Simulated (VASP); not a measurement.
Write the native input for VASP 6.6.1 that does the following.

| Item | Value |
| --- | --- |
| Task | single point |
| Functional | PBE |
| Potentials or basis | VASP PAW PBE potentials, release 64 (Ca_sv) |
| Cutoff | 520 eV |
| k mesh | 8 × 8 × 8 |
| Occupations | fermi-dirac, width 0.05 eV |
| Spin | no spin polarisation |
| Dipole correction | no |
| Further INCAR settings | ALGO = Normal; EDIFF = 1e-06; NBANDS = 11 |

The structure of Ca lies in POSCAR:

```
Ca
1.0
    0.0000000000      2.7942000000      2.7942000000
    2.6824320000      0.0000000000      2.7942000000
    2.6824320000      2.7942000000      0.0000000000
Ca
1
Direct
    0.0000000000      0.0000000000      0.0000000000
```

These files were run (other wordings do the same):

INCAR

```
PREC     = Accurate       # precision mode
ENCUT    = 520            # plane-wave cutoff, eV
EDIFF    = 1E-6           # SCF threshold, eV
ISMEAR   = -1             # smearing method
SIGMA    = 0.05           # smearing width, eV
LREAL    = False          # projectors in reciprocal space
LASPH    = True           # aspherical terms in the spheres
NELM     = 100            # most SCF steps
ALGO     = Normal         # electronic algorithm
ISIF     = 2              # what is computed and relaxed
LWAVE    = False          # write WAVECAR
LCHARG   = False          # write CHGCAR
GGA      = PE             # functional
NBANDS   = 11             # bands
```

KPOINTS

```
Automatic mesh
0
Gamma
  8 8 8
```

Potentials or basis: VASP PAW PBE potentials, release 64 (Ca_sv).

Command:

```console
$ cat potpaw_PBE.64/Ca_sv/POTCAR > POTCAR
$ mpirun -np 1 vasp_std > vasp.out
```

Results of the run:

| Item | Value |
| --- | --- |
| Pressure | 0.1 GPa |
| Band gap on the k mesh | zero (bands 5 and 6 overlap by 0.37 eV) |

Wall time 16 s on 1 thread of AMD EPYC 7R13 Processor (Zen 3), with other jobs on the host, peak memory 0.15 GiB.
